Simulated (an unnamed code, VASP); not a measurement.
**SrFeO4 in VASP and in the unnamed code**

File INCAR:

```
SYSTEM = SrFeO4
PREC = Accurate
ENCUT = 600
EDIFF = 1E-6
ISMEAR = 0
SIGMA = 0.1
LREAL = .FALSE.
LASPH = .TRUE.
NELM = 150
ALGO = Normal
ISIF = 3
LWAVE = .FALSE.
LCHARG = .FALSE.
ISPIN = 2
MAGMOM = 0 4 0 0 0 0
LORBIT = 11
LMAXMIX = 4
GGA = PE
IBRION = 2
NSW = 90
EDIFFG = -0.04
```

The input KPOINTS:

```
Automatic mesh
0
G
  6 6 4
  0 0 0
```

The input POSCAR:

```
SrFeO4
1.0
    4.2709150000      0.0000000000      0.0000000000
   -2.1354575000      3.6987208900      0.0000000000
    0.0000000000      0.0000000000      5.2031753800
Sr Fe O
1 1 4
Direct
    0.0000000000      0.0000000000      0.0000000000
    0.0000000000      0.0000000000      0.5000000000
    0.3333333300      0.6666666700      0.2571785000
    0.3333333300      0.6666666700      0.7428215000
    0.6666666700      0.3333333300      0.7428215000
    0.6666666700      0.3333333300      0.2571785000
```

Input for the unnamed code:

```yaml
crystal:
  lattice:
    - [4.270915, 0.0, 0.0]
    - [-2.1354575, 3.69872089, 0.0]
    - [0.0, 0.0, 5.20317538]
  atoms:
    - { symbol: Sr, position: [0.0, 0.0, 0.0] }
    - { symbol: Fe, position: [0.0, 0.0, 0.5], spin: 4.0 }
    - { symbol: O, position: [0.33333333, 0.66666667, 0.2571785] }
    - { symbol: O, position: [0.33333333, 0.66666667, 0.7428215] }
    - { symbol: O, position: [0.66666667, 0.33333333, 0.7428215] }
    - { symbol: O, position: [0.66666667, 0.33333333, 0.2571785] }
basis:
  ecutwfc: 420
kpoints:
  mp_grid: { grid: [6, 6, 4] }
hamiltonian:
  xc: pbe
scf:
  occupations: { method: gaussian, width: 0.1 }
  lower_state_search: "off"
output:
  forces: true
  stress: true
  eigenvalues: true
  populations: true
magnetization:
  spin_polarized: true
relax:
  adjacent_minimum: "off"
  f_tol: 0.04
  max_steps: 70
  cell: { stress_tol: 0.4 }
```

Alike in both runs: task relaxation of cell and atoms; functional PBE; k mesh 6 × 6 × 4; occupations gaussian, width 0.1 eV; collinear spin.

|  | VASP | unnamed code |
| --- | --- | --- |
| version | VASP 6.6.1 | unnamed code |
| potentials or method | VASP PAW PBE potentials, release 64 (Sr_sv, Fe, O), cutoff 600 eV | scalar-relativistic, plane waves, PAW |
| valence electrons in the cell | 42 | 50 |

```tsv
	VASP	unnamed code	unnamed code less VASP
gap on the k mesh at the Fermi level, each at its own relaxed structure (eV)	none	none	-
net moment per atom (μB)	0.02	0.71	+0.687
size of the moment on the site where the two differ most (μB)	0.15	3.67	+3.520
relaxed volume (Å³/atom)	10.71	11.32	+0.605
relaxed cell length with the largest relative difference (Å)	5.886	6.078	+0.1914
```

The net moments are unlike, so the other rows may belong to different states. Site moments also hang on the region over which each program counts them. A gap of «none» marks a metal or a gap that the smearing closes. VASP's potentials hold 42 valence electrons a cell and the unnamed code's 50, so a difference there can come from the potentials and not from the codes. The unnamed code's warnings: seeded moment not kept.

Noted on VASP's run: the volume moved by over 15 %.

Run times:

- unnamed code: 153 s of wall time on 1 thread of an Intel Xeon at 2.7 GHz, started by `dft run input.yaml --threads 1 --pin off --max-ram 2560MiB --backend cpu --events-out ev --progress --plain --runs-dir out`.

Each run was timed once on a host shared with other jobs, which can slow it. The unnamed code's time covers its whole relaxation, of 11 steps. The unnamed code was a development build. These times show the scale of the cost.
